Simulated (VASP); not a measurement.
Runs of VASP 6.6.1 on FeO. The structure is that of space group Fm-3m (No. 225), or close to it. The cells are those of the table. 

```csv
level,potentials or basis,U,cell,k mesh,cutoff (eV),smearing,grid for exact exchange (PRECFOCK),share of exact exchange,k mesh for the DOS,occupations for the DOS,screening parameter,gap on the mesh (eV),pressure (GPa),moment (μB)
PBE,"VASP PAW PBE potentials, release 64 (Fe_sv, O)",-,"a = 3.070 Å, angles 59.3°, 2 atoms",11 × 11 × 11,700,gaussian 0.05 eV,-,-,-,-,-,none,-2.4,4.00
PBEsol,"VASP PAW PBE potentials, release 64 (Fe_sv, O)",-,"a = 3.110 Å, angles 59.3°, 2 atoms",11 × 11 × 11,700,fermi-dirac 0.05 eV,-,-,-,-,-,none,-16.3,4.00
BLYP+D4,"VASP PAW PBE potentials, release 64 (Fe_sv, O)",-,"a = 3.037 Å, angles 60.0°, 2 atoms",11 × 11 × 11,700,fermi-dirac 0.05 eV,-,-,-,-,-,none,-1.0,4.00
PBEsol-based global hybrid with 25 % exact exchange,"VASP PAW PBE potentials, release 64 (Fe, O)",-,"a = 2.980 Å, angles 60.3°, 2 atoms",6 × 6 × 6,520,fermi-dirac 0.05 eV,Normal,0.25,-,-,-,2.31,8.7,4.00
PBEsol+U,"VASP PAW PBE potentials, release 64 (Fe, O)",Fe d U = 4.0 eV,"a = 3.070 Å, angles 59.3°, 2 atoms",11 × 11 × 11,520,fermi-dirac 0.05 eV,-,-,17 × 17 × 17,tetrahedron,-,-,-,4.00
PBEsol+U,"VASP PAW PBE potentials, release 64 (Fe, O)",Fe d U = 6.0 eV,"a = 3.070 Å, angles 59.3°, 2 atoms",11 × 11 × 11,520,fermi-dirac 0.05 eV,-,-,17 × 17 × 17,tetrahedron,-,-,-,(a)
PBEsol+U,"VASP PAW PBE potentials, release 64 (Fe, O)",Fe d U = 2.0 eV,"a = 3.070 Å, angles 59.3°, 2 atoms",11 × 11 × 11,520,fermi-dirac 0.05 eV,-,-,-,-,-,none,-9.1,4.00
PBE,"VASP PAW PBE potentials, release 64 (Fe_sv, O)",-,"a = 3.070 Å, angles 59.3°, 2 atoms",11 × 11 × 11,700,gaussian 0.029 eV,-,-,-,-,-,none,-2.4,4.00
HSE06,"VASP PAW PBE potentials, release 64 (Fe, O)",-,"a = 3.007 Å, angles 59.3°, 2 atoms",6 × 6 × 6,520,fermi-dirac 0.05 eV,Normal,0.25,-,-,0.2079 1/Å,none,(c),4.00
PBE,"VASP PAW PBE potentials, release 64 (Fe_sv, O)",-,"a = 3.070 Å, angles 59.3°, 2 atoms",11 × 11 × 11,700,fermi-dirac 0.05 eV,-,-,-,-,-,none,(b),4.00
PBEsol,"VASP PAW PBE potentials, release 64 (Fe, O)",-,"a = 3.070 Å, angles 59.3°, 2 atoms",11 × 11 × 11,520,fermi-dirac 0.05 eV,-,-,17 × 17 × 17,tetrahedron,-,-,-,4.00
```

Alike in all rows: task single point; spin collinear, ferromagnetic start.

Task: Fill in the values left out.

Result: (a) 4.01; (b) -2.3; (c) 7.1.

Caveats: some runs use coarse meshes; a cell with one magnetic atom can't hold antiferromagnetic order, which such compounds often take; the PAW data sets were made with another functional, which shifts forces and pressure a little (at least some runs); semilocal functionals often make such compounds metallic where correlation or magnetic order opens a gap, which also shifts bond lengths (at least some runs); the cell stands under tension (at least some runs).

A k mesh can miss the band edges.

A gap of «none» marks levels without a gap at the run's occupations.

The runs don't all hold the same shells in valence.

Cost: 11 timed runs behind this (inputs of 2 atoms) took 90 s to 69 min of wall time each (median 3 min), on 1 to 4 MPI ranks of various AMD EPYC and Intel Xeon processors. For example: BLYP+D4 single point, 1.8 min on one MPI rank; PBEsol+U single point, 2 min on one MPI rank; PBE single point (3 runs), 90 s to 3.1 min each on one MPI rank; PBEsol single point, 2.9 min on one MPI rank; HSE06 single point, 42 min on 4 MPI ranks. Launch command of the longest: `mpirun -np 4 vasp_std > vasp.out`. Each time covers all that its run computed. The hosts were shared with other jobs.
